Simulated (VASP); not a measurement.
# WS2 (P6_3/mmc) in VASP: a series of runs

Runs on WS2. Level: PBE+D3(BJ). Tasks: single point, relaxation of cell and atoms.

All numbers are computed with VASP 6.6.1; they aren't measurements. Logs are shortened: lines on timing, memory, paths and dates and some standing lists are left out, and cuts for length are marked.

## (1) The cell of the first run

Symmetry: P6_3/mmc, No. 194, hexagonal system. The conventional cell has a = 3.154 Å, b = 3.154 Å, c = 12.142 Å, α = 90.00°, β = 90.00°, γ = 120.00°. Within 3.2 Å of W (site symmetry -6m2) lie 6 S at 2.41 Å and 6 W at 3.15 Å. S (site symmetry 3m) has 3 W at 2.41 Å and 7 S at 3.15 Å within 3.2 Å.

## (2) Single point, PBE+D3(BJ)

INCAR

```
SYSTEM = WS2
ALGO = Normal ; EDIFF = 1E-6
ENCUT = 520 ; GGA = PE
ISIF = 2 ; ISMEAR = 0
IVDW = 12 ; LASPH = .TRUE.
LCHARG = .FALSE. ; LREAL = .FALSE.
LWAVE = .FALSE. ; NBANDS = 35
NELM = 80 ; PREC = Accurate
SIGMA = 0.02
```

KPOINTS

```
k-points
0
G
  12 12 2
  0 0 0
```

POSCAR

```
WS2
1.0
    3.1542555394      0.0000000029      0.0000000000
   -1.5771277722      2.7316654257      0.0000000000
    0.0000000000      0.0000000000     12.1417537859
W S
2 4
Direct
    0.3333333333      0.6666666667      0.2500000000
    0.6666666667      0.3333333333      0.7500000000
    0.3333333333      0.6666666667      0.6203060502
    0.6666666667      0.3333333333      0.1203060502
    0.3333333333      0.6666666667      0.8796939498
    0.6666666667      0.3333333333      0.3796939498
```

Potentials or basis: VASP PAW PBE potentials, release 64 (W_sv, S).

The run is started by

```console
$ cat potpaw_PBE.64/W_sv/POTCAR potpaw_PBE.64/S/POTCAR > POTCAR
$ mpirun -np 1 vasp_std > vasp.out
```

OUTCAR:

```text
SYSTEM = WS2
   EDIFF = 1E-6
   ENCUT = 520
   GGA = PE
   ISIF = 2
   ISMEAR = 0
   IVDW = 12
   LASPH = .TRUE.
   LREAL = .FALSE.
   NELM = 80
   PREC = Accurate
 IVDW          = 12

 ion  position               nearest neighbor table
   1  0.333  0.667  0.250-   4 2.41   6 2.41   4 2.41   6 2.41   4 2.41   6 2.41
   2  0.667  0.333  0.750-   3 2.41   5 2.41   3 2.41   5 2.41   3 2.41   5 2.41
   3  0.333  0.667  0.620-   2 2.41   2 2.41   2 2.41
   4  0.667  0.333  0.120-   1 2.41   1 2.41   1 2.41
   5  0.333  0.667  0.880-   2 2.41   2 2.41   2 2.41
   6  0.667  0.333  0.380-   1 2.41   1 2.41   1 2.41

  LATTYP: Found a hexagonal cell.
 ALAT       =     3.1542555394
 C/A-ratio  =     3.8493247089

  Lattice vectors:

 A1 = (   3.1542555394,   0.0000000029,   0.0000000000)
 A2 = (  -1.5771277722,   2.7316654257,   0.0000000000)
 A3 = (   0.0000000000,   0.0000000000,  12.1417537859)

Analysis of symmetry for initial positions (statically):
=====================================================================
 Subroutine PRICEL returns:
 Original cell was already a primitive cell.

 Routine SETGRP: Setting up the symmetry group for a
 hexagonal supercell.

 Subroutine GETGRP returns: Found 24 space group operations
 (whereof 12 operations were pure point group operations)
 out of a pool of 24 trial point group operations.

The static configuration has the point symmetry D_3d.
 The point group associated with its full space group is D_6h.

Analysis of symmetry for dynamics (positions and initial velocities):
=====================================================================
 Subroutine PRICEL returns:
 Original cell was already a primitive cell.

 Routine SETGRP: Setting up the symmetry group for a
 hexagonal supercell.

 Subroutine GETGRP returns: Found 24 space group operations
 (whereof 12 operations were pure point group operations)
 out of a pool of 24 trial point group operations.

The dynamic configuration has the point symmetry D_3d.
 The point group associated with its full space group is D_6h.

 Subroutine INISYM returns: Found 24 space group operations
 (whereof 12 operations are pure point group operations),
 and found     1 'primitive' translations

----------------------------------------------------------------------------------------

[... 101 lines left out ...]
   LREAL  =      F    real-space projection
   EDIFFG = 0.1E-04   stopping-criterion for IOM
   NSW    =      0    number of steps for IOM
   IBRION =     -1    ionic relax: 0-MD 1-quasi-New 2-CG
   NFREE  =      0    steps in history (QN), initial steepest desc. (CG)
   ISIF   =      2    stress and relaxation
   ISYM   =      2    0-nonsym 1-usesym 2-fastsym
   POTIM  = 0.5000    time-step for ionic-motion
   TEBEG  =    0.0;   TEEND  =   0.0 temperature during run
   PSTRESS=    0.0 pullay stress
   NELECT =      52.0000    total number of electrons
   NUPDOWN=      -1.0000    fix difference up-down
   EMIN   =  10.00;   EMAX   =-10.00  energy-range for DOS
   EFERMI =   0.00;   METHOD = LEGACY
   ISMEAR =     0;   SIGMA  =   0.02  broadening in eV -4-tet -1-fermi 0-gaus
   EFERMI_NEDOS =   21; number of points for ismear=-14 and -15
   IALGO  =     38    algorithm
   IMIX   =      4    mixing-type and parameters
     AMIX     =   0.40;   BMIX     =  1.00
     AMIX_MAG =   1.60;   BMIX_MAG =  1.00
  volume/ion in A,a.u.               =      17.44       117.67
  Fermi-wavevector in a.u.,A,eV,Ry     =   1.296803  2.450602 22.880891  1.681698
  Thomas-Fermi vector in A             =   2.428236
   LORBIT       =      0    0 simple, 1 ext, 2 COOP (PROOUT), +10 PAW based schemes
   GGA     = PE    functional components
   LHFCALC =     F    Hartree Fock is set to
   AEXX    =    0.0000 exact exchange contribution
   IVDW    =    12    specifies the selected vdW correction
   LEPSILON=     F    determine dielectric tensor
   LRPA    =     F    only Hartree local field effects (RPA)
 non-spin polarized calculation
 Gauss-broadening in eV      SIGMA  =   0.02
  energy-cutoff  :      520.00
  volume of cell :      104.62
 maximum number of plane-waves:      2838
 NGX is ok and might be reduce to    24
   NGX = 11   NGY = 11   NGZ = 45

 number of electron      51.9999998 magnetization

 Free energy of the ion-electron system (eV)
  ---------------------------------------------------
  ext. energy  EPLUGINS =         0.00000000
  ---------------------------------------------------
  free energy    TOTEN  =       -47.18947523 eV

  energy without entropy =      -47.18947523  energy(sigma->0) =      -47.18947523

 E-fermi :   7.8829     XC(G=0): -11.0773

 val. band max:        7.7284655248   @ k =   0.0000   0.0000   0.0000
 cond. band min:       8.6354473907   @ k =   0.1667   0.1667   0.0000
 fundamental gap:      0.9069818660
 Fermi energy:         7.8829001922

 k-point     1 :       0.0000    0.0000    0.0000
  band No.  band energies     occupation
      1     -66.9214      2.00000
      2     -66.9214      2.00000
      3     -31.1787      2.00000
      4     -31.1786      2.00000
      5     -31.0009      2.00000
      6     -31.0009      2.00000
[... 901 lines left out ...]
     34      11.5747      0.00000
     35      13.5876      0.00000

 [... further k-points ...]

------------------------ aborting loop because EDIFF is reached ----------------------------------------

 Edisp (eV)   -2.61026

 E8    (eV) :    -1.0969

  FORCE on cell =-STRESS in cart. coord.  units (eV):
  Direction    XX          YY          ZZ          XY          YZ          ZX
  --------------------------------------------------------------------------------------
  -------------------------------------------------------------------------------------
  Total      -0.03591    -0.03591    -0.03017    -0.00000     0.00000     0.00000
  in kB      -0.54990    -0.54990    -0.46197    -0.00000     0.00000     0.00000
  external pressure =       -0.52 kB  Pullay stress =        0.00 kB

 VOLUME and BASIS-vectors are now :
 -----------------------------------------------------------------------------
  energy-cutoff  :      520.00
  volume of cell :      104.62
      direct lattice vectors                 reciprocal lattice vectors
     3.154255539  0.000000003  0.000000000     0.317032018  0.183038521  0.000000000
    -1.577127772  2.731665426  0.000000000    -0.000000000  0.366077042  0.000000000
     0.000000000  0.000000000 12.141753786     0.000000000  0.000000000  0.082360425

 POSITION                                       TOTAL-FORCE (eV/Angst)
 -----------------------------------------------------------------------------------
     -0.00000      1.82111      3.03544         0.000000     -0.000000      0.000000
      1.57713      0.91056      9.10632        -0.000000      0.000000      0.000000
     -0.00000      1.82111      7.53160        -0.000000      0.000000     -0.001276
      1.57713      0.91056      1.46073         0.000000     -0.000000     -0.001276
     -0.00000      1.82111     10.68103        -0.000000      0.000000      0.001276
      1.57713      0.91056      4.61015        -0.000000     -0.000000      0.001276
 -----------------------------------------------------------------------------------
    total drift:                               -0.000000      0.000000     -0.000000

  FREE ENERGIE OF THE ION-ELECTRON SYSTEM (eV)
  ---------------------------------------------------
  free  energy   TOTEN  =       -49.7997365049 eV

  energy  without entropy=      -49.7997365049  energy(sigma->0) =      -49.79973650
```

stdout:

```text
POSCAR found type information on POSCAR W S
 POSCAR found :  2 types and       6 ions
 scaLAPACK will be used
 LDA part: xc-table for (Slater+PW92), standard interpolation
 POSCAR, INCAR and KPOINTS ok, starting setup
 FFT: planning ... GRIDC
 FFT: planning ... GRID_SOFT
 FFT: planning ... GRID
 WAVECAR not read
 entering main loop
```

It took 94 s on 1 thread of Intel Xeon 6975P-C (Granite Rapids), shared host; peak memory 0.29 GiB.

Results:

| Property | Result |
| --- | --- |
| Free energy | -49.7997 eV |
| Pressure | -0.1 GPa |
| Band gap on the k mesh | 0.91 eV (least direct gap 1.83 eV) |
| Dispersion energy per atom | -0.435 eV |

Levels at points of the mesh, in eV from the valence-band top:
```tsv
k point	band 22	band 23	band 24	band 25	band 26	band 27	band 28	band 29	band 30	band 31
(0.00, 0.00, 0.00)	-2.20	-2.20	-1.42	-1.28	0.00	2.26	2.26	2.28	2.28	2.28
(0.50, 0.00, 0.00)	-2.80	-2.03	-1.78	-1.78	-1.56	2.29	2.34	2.55	2.88	3.07
(0.00, 0.00, 0.50)	-2.24	-2.24	-2.24	-0.31	-0.31	2.25	2.25	2.25	2.25	2.42
(0.50, 0.00, 0.50)	-2.96	-1.90	-1.90	-1.65	-1.65	2.31	2.31	2.74	2.74	3.40
```

Caveat: spin-orbit coupling is left out, which moves the levels of the heavy elements.

## (3) Single point, PBE+D3(BJ)

INCAR

```
ALGO = Normal ; EDIFF = 1E-7
ENCUT = 520 ; GGA = PE
ISIF = 2 ; ISMEAR = 0
IVDW = 12 ; LASPH = T
LCHARG = F ; LREAL = F
LWAVE = F ; NBANDS = 35
NELM = 80 ; PREC = Accurate
SIGMA = 0.02
```

KPOINTS

```
k-points
0
Gamma
  12 12 4
```

POSCAR is that of step 2.

Potentials or basis: VASP PAW PBE potentials, release 64 (W_sv, S).

The run is started by

```console
$ cat potpaw_PBE.64/W_sv/POTCAR potpaw_PBE.64/S/POTCAR > POTCAR
$ mpirun -np 1 vasp_std > vasp.out
```

Wall time 2.2 min (1 thread of Intel Xeon 6975P-C (Granite Rapids), shared host); peak memory 0.33 GiB.

Results (log left out):

* Free energy: -49.8000 eV
* Pressure: -0.1 GPa
* Band gap on the k mesh: 0.91 eV (least direct gap 1.83 eV)
* Dispersion energy per atom: -0.435 eV

Levels at points of the mesh, in eV from the valence-band top:
```
           k point  band 24  band 25  band 26  band 27  band 28  band 29
(0.00, 0.00, 0.00)    -1.42    -1.28     0.00     2.26     2.26     2.28
(0.50, 0.00, 0.00)    -1.78    -1.78    -1.56     2.29     2.34     2.55
(0.00, 0.00, 0.50)    -2.24    -0.31    -0.31     2.25     2.25     2.25
(0.50, 0.00, 0.50)    -1.90    -1.65    -1.65     2.31     2.31     2.74
```

Caveat: spin-orbit coupling is left out, which moves the levels of the heavy elements.

## (4) Relaxation of cell and atoms, PBE+D3(BJ)

This run uses another cell than the first one, of 18.99 Å³/atom.

INCAR

```
SYSTEM = WS2
PREC = Accurate
ENCUT = 600
EDIFF = 1E-6
ISMEAR = 0
SIGMA = 0.02
LREAL = .FALSE.
LASPH = .TRUE.
NELM = 100
ALGO = Normal
ISIF = 3
LWAVE = .FALSE.
LCHARG = .FALSE.
GGA = PE
IVDW = 12
IBRION = 2
NSW = 100
EDIFFG = -0.002
```

KPOINTS

```
Automatic mesh
0
G
  12 12 2
  0 0 0
```

POSCAR

```
WS2
1.0
    3.1842228900      0.0000000000      0.0000000000
   -1.5921114500      2.7576179200      0.0000000000
    0.0000000000      0.0000000000     12.9782823600
W S
2 4
Direct
    0.3333333300      0.6666666700      0.2500000000
    0.6666666700      0.3333333300      0.7500000000
    0.3333333300      0.6666666700      0.6298049400
    0.6666666700      0.3333333300      0.1298049400
    0.3333333300      0.6666666700      0.8701950600
    0.6666666700      0.3333333300      0.3701950600
```

The run is started by

```console
$ cat potpaw_PBE.64/W_sv/POTCAR potpaw_PBE.64/S/POTCAR > POTCAR
$ mpirun -np 1 vasp_std > vasp.out
```

Run time: 18 min. Hardware: 1 thread of Intel Xeon 6975P-C (Granite Rapids), shared host; peak memory 0.37 GiB.

Results (log left out):

- Free energy: -49.8023 eV
- Relaxed volume: 17.43 Å³/atom
- Relaxed cell: a = 3.154 Å, b = 3.154 Å, c = 12.140 Å, α = 90.00°, β = 90.00°, γ = 120.00°
- Space group after relaxing (to 0.1 Å): P6_3/mmc (No. 194)
- Energy gained by relaxing: 15.4 meV/atom
- Ionic steps: 15
- Pressure after relaxing: 0.0 GPa
- Band gap on the k mesh: 0.91 eV (least direct gap 1.83 eV)
- Dispersion energy per atom: -0.435 eV

Step by step:
```
step  energy change (eV)  largest force (eV/Å)  pressure (GPa)  volume (Å³)
   1              0.0000                0.2025           -1.71       113.96
   2             -0.0139                0.4147            1.85       110.64
   3             -0.0178                0.3462            0.67       111.68
   4             -0.0259                0.0602           -0.78       111.16
   5             -0.0273                0.0519           -0.37       111.31
   6             -0.0404                0.0526           -0.37       110.44
   7             -0.0735                0.0626           -0.15       107.82
   8             -0.0815                0.0836            1.07       102.57
   9             -0.0905                0.1101            0.48       105.11
  10             -0.0911                0.1082            0.59       104.57
  11             -0.0588                0.5384           -3.56       105.20
  12             -0.0921                0.0098           -0.04       104.66
  13             -0.0921                0.0081           -0.05       104.67
  14             -0.0921                0.0083            0.07       104.52
  15             -0.0922                0.0000            0.02       104.59
```

Final structure:
```
W S
1.0
     3.15413    0.00000    0.00000
    -1.57707    2.73156    0.00000
     0.00000    0.00000   12.13988
W S
2 4
Direct
  0.33333 0.66667 0.25000
  0.66667 0.33333 0.75000
  0.33333 0.66667 0.62028
  0.66667 0.33333 0.12028
  0.33333 0.66667 0.87972
  0.66667 0.33333 0.37972
```

Levels at points of the mesh, in eV from the valence-band top:
```tsv
k point	band 22	band 23	band 24	band 25	band 26	band 27	band 28	band 29	band 30	band 31
(0.00, 0.00, 0.00)	-2.20	-2.20	-1.42	-1.28	0.00	2.26	2.26	2.28	2.28	2.28
(0.50, 0.00, 0.00)	-2.80	-2.03	-1.78	-1.78	-1.56	2.29	2.34	2.55	2.88	3.07
(0.00, 0.00, 0.50)	-2.24	-2.24	-2.24	-0.31	-0.31	2.25	2.25	2.25	2.25	2.42
(0.50, 0.00, 0.50)	-2.96	-1.90	-1.90	-1.65	-1.65	2.31	2.31	2.74	2.74	3.40
```

Caveat: spin-orbit coupling is left out, which moves the levels of the heavy elements. A k mesh can miss the band edges.

## (5) Summary

| task | cell | k mesh | cutoff (eV) | gap on the mesh (eV) | pressure (GPa) |
| --- | --- | --- | --- | --- | --- |
| single point | a = 3.154, b = 3.154, c = 12.142 Å, angles 90.0, 90.0, 120.0°, 6 atoms, atomic positions A | 12 × 12 × 2 | 520 | 0.91 | -0.1 |
| single point | a = 3.154, b = 3.154, c = 12.142 Å, angles 90.0, 90.0, 120.0°, 6 atoms, atomic positions A | 12 × 12 × 4 | 520 | 0.91 | -0.1 |
| relaxation of cell and atoms | relaxed from a = 3.184, b = 3.184, c = 12.978 Å, angles 90.0, 90.0, 120.0°, 6 atoms, atomic positions B | 12 × 12 × 2 | 600 | 0.91 | 0.0 |

Alike in all rows: level PBE+D3(BJ); potentials or basis VASP PAW PBE potentials, release 64 (W_sv, S); no spin polarisation; smearing gaussian 0.02 eV.

Caveats: spin-orbit coupling is left out, which moves the levels of the heavy elements.

Absolute energies hang on the potentials; compare differences alone.
